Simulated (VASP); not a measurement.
# CdS (I-4m2) in VASP: notebook

Runs on CdS. Level: PBE. Tasks: electric field gradients.

Everything below comes from runs of VASP 6.6.1. Logs are shortened: lines on timing, memory, paths and dates and some standing lists are left out, and cuts for length are marked.

### Step 1. The cell of the first run

Symmetry: I-4m2, No. 119, tetragonal system. The conventional cell has a = 4.162 Å, b = 4.162 Å, c = 5.945 Å, α = 90.00°, β = 90.00°, γ = 90.00°. Within 3.4 Å of Cd (site symmetry -4m2) lie 4 S at 2.56 Å. S (site symmetry -4m2) has 4 Cd at 2.56 Å within 3.4 Å.

### Step 2. Electric field gradients, PBE (zz strain of +1 %)

Input file INCAR:

```
PREC = Accurate
ENCUT = 400
EDIFF = 1E-8
ISMEAR = -1
SIGMA = 0.02
LREAL = F
LASPH = T
NELM = 120
ALGO = Normal
ISIF = 2
LWAVE = F
LCHARG = F
GGA = PE
LEFG = T
NBANDS = 16
GGA_COMPAT = F
```

Input file KPOINTS:

```
regular mesh
0
Gamma
  7 7 7
```

Input file POSCAR:

```
CdS
1.0
    0.0000000000      2.9429534649      2.9723829996
    2.9429534649      0.0000000000      2.9723829996
    2.9429534649      2.9429534649      0.0000000000
Cd S
1 1
Direct
    0.0000000000      0.0000000000      0.0000000000
    0.7500000000      0.7500000000      0.7500000000
```

Potentials or basis: VASP PAW PBE potentials, release 64 (Cd, S).

Launch:

```console
> cat potpaw_PBE.64/Cd/POTCAR potpaw_PBE.64/S/POTCAR > POTCAR
> mpirun -np 1 vasp_std > vasp.out
```

OUTCAR:

```text
PREC = Accurate
   ENCUT = 400
   EDIFF = 1E-8
   ISMEAR = -1
   LREAL = F
   LASPH = T
   NELM = 120
   ISIF = 2
   GGA = PE

 ion  position               nearest neighbor table
   1  0.000  0.000  0.000-   2 2.56   2 2.56   2 2.56   2 2.56
   2  0.750  0.750  0.750-   1 2.56   1 2.56   1 2.56   1 2.56

  LATTYP: Found a body centered tetragonal cell.
 ALAT       =     4.1619647035
 C/A-ratio  =     1.4283556980

  Lattice vectors:

 A1 = (  -2.9429534649,   0.0000000000,   2.9723829996)
 A2 = (   2.9429534649,   0.0000000000,   2.9723829996)
 A3 = (   0.0000000000,   2.9429534649,  -2.9723829996)

Analysis of symmetry for initial positions (statically):
=====================================================================
 Subroutine PRICEL returns:
 Original cell was already a primitive cell.

 Routine SETGRP: Setting up the symmetry group for a
 body centered tetragonal supercell.

 Subroutine GETGRP returns: Found  8 space group operations
 (whereof  8 operations were pure point group operations)
 out of a pool of 16 trial point group operations.

The static configuration has the point symmetry D_2d.

Analysis of symmetry for dynamics (positions and initial velocities):
=====================================================================
 Subroutine PRICEL returns:
 Original cell was already a primitive cell.

 Routine SETGRP: Setting up the symmetry group for a
 body centered tetragonal supercell.

 Subroutine GETGRP returns: Found  8 space group operations
 (whereof  8 operations were pure point group operations)
 out of a pool of 16 trial point group operations.

The dynamic configuration has the point symmetry D_2d.

 Subroutine INISYM returns: Found  8 space group operations
 (whereof  8 operations are pure point group operations),
 and found     1 'primitive' translations

----------------------------------------------------------------------------------------

                                     Primitive cell

  volume of cell :      51.4875

  direct lattice vectors                    reciprocal lattice vectors
     0.000000000  2.942953465  2.972383000    -0.169897352  0.169897352  0.168215200
     2.942953465  0.000000000  2.972383000     0.169897352 -0.169897352  0.168215200
     2.942953465  2.942953465  0.000000000     0.169897352  0.169897352 -0.168215200

[... 124 lines left out ...]
  ext. energy  EPLUGINS =         0.00000000
  ---------------------------------------------------
  free energy    TOTEN  =        -6.14167265 eV

  energy without entropy =       -6.14167265  energy(sigma->0) =       -6.14167265

 E-fermi :   1.4823     XC(G=0):  -8.9773

 val. band max:        1.0154885135   @ k =   0.0000   0.0000   0.0000
 cond. band min:       2.0707354850   @ k =   0.0000   0.0000   0.0000
 fundamental gap:      1.0552469715
 Fermi energy:         1.4822841147

 k-point     1 :       0.0000    0.0000    0.0000
  band No.  band energies     occupation
      1     -11.1445      2.00000
      2      -6.5988      2.00000
      3      -6.5928      2.00000
      4      -6.5928      2.00000
      5      -6.1658      2.00000
      6      -6.1627      2.00000
[... 433 lines left out ...]
      3      -6.4027      2.00000
      4      -6.2038      2.00000
      5      -6.1380      2.00000
      6      -5.7538      2.00000
[... 8 lines left out ...]
     15      13.1649      0.00000
     16      14.3051      0.00000

 [... further k-points ...]

------------------------ aborting loop because EDIFF is reached ----------------------------------------

  FORCE on cell =-STRESS in cart. coord.  units (eV):
  Direction    XX          YY          ZZ          XY          YZ          ZX
  --------------------------------------------------------------------------------------
  -------------------------------------------------------------------------------------
  Total        0.1802467      0.1802467      0.1190052      0.0000000      0.0000000      0.0000000
  in kB        5.6088820      5.6088820      3.7031816      0.0000000      0.0000000      0.0000000
  external PRESSURE =       4.9736485 kB  Pullay stress =       0.0000000 kB

 VOLUME and BASIS-vectors are now :
 -----------------------------------------------------------------------------
  energy-cutoff  :      400.00
  volume of cell :       51.49
      direct lattice vectors                 reciprocal lattice vectors
     0.000000000  2.942953465  2.972383000    -0.169897352  0.169897352  0.168215200
     2.942953465  0.000000000  2.972383000     0.169897352 -0.169897352  0.168215200
     2.942953465  2.942953465  0.000000000     0.169897352  0.169897352 -0.168215200

 POSITION                                       TOTAL-FORCE (eV/Angst)
 -----------------------------------------------------------------------------------
      0.00000      0.00000      0.00000         0.000000      0.000000      0.000000
      4.41443      4.41443      4.45857        -0.000000     -0.000000     -0.000000
 -----------------------------------------------------------------------------------
    total drift:                               -0.000000     -0.000000     -0.000000

  FREE ENERGIE OF THE ION-ELECTRON SYSTEM (eV)
  ---------------------------------------------------
  free  energy   TOTEN  =        -6.1416726526 eV

  energy  without entropy=       -6.1416726526  energy(sigma->0) =       -6.14167265

 Electric field gradients (V/A^2)
---------------------------------------------------------------------
 ion       V_xx      V_yy      V_zz      V_xy      V_xz      V_yz
---------------------------------------------------------------------
   1       1.490     1.490    -2.981     0.002     0.001     0.001
   2      -0.960    -0.960     1.919    -0.000    -0.000    -0.000
---------------------------------------------------------------------

 Electric field gradients after diagonalization (V/A^2)
 (convention: |V_zz| > |V_xx| > |V_yy|)
----------------------------------------------------------------------
 ion       V_xx      V_yy      V_zz     asymmetry (V_yy - V_xx)/ V_zz
----------------------------------------------------------------------
   1       1.492     1.489    -2.981       0.001
   2      -0.960    -0.959     1.919       0.000
----------------------------------------------------------------------

           NMR quadrupolar parameters

 Cq : quadrupolar parameter    Cq=e*Q*V_zz/h
 eta: asymmetry parameters     (V_yy - V_xx)/ V_zz
 Q  : nuclear electric quadrupole moment in mb (millibarn)
----------------------------------------------------------------------
 ion       Cq(MHz)       eta       Q (mb)
----------------------------------------------------------------------
   1      -0.007       0.001       1.000
   2       0.005       0.000       1.000
----------------------------------------------------------------------
```

It took 19 s on 1 thread of Intel Xeon Platinum 8488C (Sapphire Rapids), shared host; peak memory 0.16 GiB.

Results:

- Free energy: -6.1417 eV
- Pressure: 0.5 GPa
- Band gap on the k mesh: 1.06 eV
- Largest electric field gradient by atom: Cd -3.0; S +1.9 V/Å²

Electric field gradients, principal values (V/Å²):
```tsv
atom	least	middle	greatest (by size)
1 Cd	1.489	1.492	-2.981
2 S	-0.959	-0.960	1.919
```

Caveat: the cell differs from its parent crystal (zz strain of +1 %); without QUAD_EFG the Cq values of the log hold for a quadrupole moment of 1 mb, not for the nuclei.

### Step 3. Electric field gradients, PBE (zz strain of +1 %)

Input file INCAR:

```
SYSTEM = CdS
PREC     = Accurate       ! precision mode
ENCUT    = 400            ! plane-wave cutoff, eV
EDIFF    = 1E-8           ! SCF threshold, eV
ISMEAR   = -1             ! smearing method
SIGMA    = 0.02           ! smearing width, eV
LREAL    = .False.        ! projectors in reciprocal space
LASPH    = .True.         ! aspherical terms in the spheres
NELM     = 120            ! most SCF steps
ALGO     = Normal         ! electronic algorithm
ISIF     = 2              ! what is computed and relaxed
LWAVE    = .False.        ! write WAVECAR
LCHARG   = .False.        ! write CHGCAR
GGA      = PE             ! functional
LEFG     = .True.       
NBANDS   = 16             ! bands
GGA_COMPAT= .False.
```

Input file KPOINTS:

```
regular mesh
0
Gamma
  7 7 7
  0 0 0
```

POSCAR is that of step 2.

Potentials or basis: VASP PAW PBE potentials, release 64 (Cd, S).

Launch:

```console
> cat potpaw_PBE.64/Cd/POTCAR potpaw_PBE.64/S/POTCAR > POTCAR
> mpirun -np 1 vasp_std > vasp.out
```

OUTCAR:

```text
SYSTEM = CdS
   PREC = Accurate
   ENCUT = 400
   EDIFF = 1E-8
   ISMEAR = -1
   LREAL = .False.
   LASPH = .True.
   NELM = 120
   ISIF = 2
   GGA = PE

 ion  position               nearest neighbor table
   1  0.000  0.000  0.000-   2 2.56   2 2.56   2 2.56   2 2.56
   2  0.750  0.750  0.750-   1 2.56   1 2.56   1 2.56   1 2.56

  LATTYP: Found a body centered tetragonal cell.
 ALAT       =     4.1619647035
 C/A-ratio  =     1.4283556980

  Lattice vectors:

 A1 = (  -2.9429534649,   0.0000000000,   2.9723829996)
 A2 = (   2.9429534649,   0.0000000000,   2.9723829996)
 A3 = (   0.0000000000,   2.9429534649,  -2.9723829996)

Analysis of symmetry for initial positions (statically):
=====================================================================
 Subroutine PRICEL returns:
 Original cell was already a primitive cell.

 Routine SETGRP: Setting up the symmetry group for a
 body centered tetragonal supercell.

 Subroutine GETGRP returns: Found  8 space group operations
 (whereof  8 operations were pure point group operations)
 out of a pool of 16 trial point group operations.

The static configuration has the point symmetry D_2d.

Analysis of symmetry for dynamics (positions and initial velocities):
=====================================================================
 Subroutine PRICEL returns:
 Original cell was already a primitive cell.

 Routine SETGRP: Setting up the symmetry group for a
 body centered tetragonal supercell.

 Subroutine GETGRP returns: Found  8 space group operations
 (whereof  8 operations were pure point group operations)
 out of a pool of 16 trial point group operations.

[... 159 lines left out ...]
      4      -6.5928      2.00000
      5      -6.1658      2.00000
      6      -6.1627      2.00000
[... 433 lines left out ...]
      3      -6.4027      2.00000
      4      -6.2038      2.00000
      5      -6.1380      2.00000
      6      -5.7538      2.00000
[... 8 lines left out ...]
     15      13.1649      0.00000
     16      14.3051      0.00000

 [... further k-points ...]

------------------------ aborting loop because EDIFF is reached ----------------------------------------

  FORCE on cell =-STRESS in cart. coord.  units (eV):
  Direction    XX          YY          ZZ          XY          YZ          ZX
  --------------------------------------------------------------------------------------
  -------------------------------------------------------------------------------------
  Total        0.1802467      0.1802467      0.1190052      0.0000000      0.0000000      0.0000000
  in kB        5.6088820      5.6088820      3.7031816      0.0000000      0.0000000      0.0000000
  external PRESSURE =       4.9736485 kB  Pullay stress =       0.0000000 kB

 VOLUME and BASIS-vectors are now :
 -----------------------------------------------------------------------------
  energy-cutoff  :      400.00
  volume of cell :       51.49
      direct lattice vectors                 reciprocal lattice vectors
     0.000000000  2.942953465  2.972383000    -0.169897352  0.169897352  0.168215200
     2.942953465  0.000000000  2.972383000     0.169897352 -0.169897352  0.168215200
     2.942953465  2.942953465  0.000000000     0.169897352  0.169897352 -0.168215200

 POSITION                                       TOTAL-FORCE (eV/Angst)
 -----------------------------------------------------------------------------------
      0.00000      0.00000      0.00000         0.000000      0.000000      0.000000
      4.41443      4.41443      4.45857        -0.000000     -0.000000     -0.000000
 -----------------------------------------------------------------------------------
    total drift:                               -0.000000     -0.000000     -0.000000

  FREE ENERGIE OF THE ION-ELECTRON SYSTEM (eV)
  ---------------------------------------------------
  free  energy   TOTEN  =        -6.1416726526 eV

  energy  without entropy=       -6.1416726526  energy(sigma->0) =       -6.14167265

 Electric field gradients (V/A^2)
---------------------------------------------------------------------
 ion       V_xx      V_yy      V_zz      V_xy      V_xz      V_yz
---------------------------------------------------------------------
   1       1.490     1.490    -2.981     0.002     0.001     0.001
   2      -0.960    -0.960     1.919    -0.000    -0.000    -0.000
---------------------------------------------------------------------

 Electric field gradients after diagonalization (V/A^2)
 (convention: |V_zz| > |V_xx| > |V_yy|)
----------------------------------------------------------------------
 ion       V_xx      V_yy      V_zz     asymmetry (V_yy - V_xx)/ V_zz
----------------------------------------------------------------------
   1       1.492     1.489    -2.981       0.001
   2      -0.960    -0.959     1.919       0.000
----------------------------------------------------------------------

           NMR quadrupolar parameters

 Cq : quadrupolar parameter    Cq=e*Q*V_zz/h
 eta: asymmetry parameters     (V_yy - V_xx)/ V_zz
 Q  : nuclear electric quadrupole moment in mb (millibarn)
----------------------------------------------------------------------
 ion       Cq(MHz)       eta       Q (mb)
----------------------------------------------------------------------
   1      -0.007       0.001       1.000
   2       0.005       0.000       1.000
----------------------------------------------------------------------
```

Run time: 18 s. Hardware: 1 thread of Intel Xeon Platinum 8488C (Sapphire Rapids), shared host; peak memory 0.16 GiB.

What came out:

| Quantity | Value |
| --- | --- |
| Free energy | -6.1417 eV |
| Pressure | 0.5 GPa |
| Band gap on the k mesh | 1.06 eV |
| Largest electric field gradient by atom | Cd -3.0; S +1.9 V/Å² |

Electric field gradients, principal values (V/Å²):
```
atom   least  middle  greatest (by size)
1 Cd   1.489   1.492              -2.981
 2 S  -0.959  -0.960               1.919
```

Caveat: the cell differs from its parent crystal (zz strain of +1 %); without QUAD_EFG the Cq values of the log hold for a quadrupole moment of 1 mb, not for the nuclei.

(Part 1 of 2 ends here.)
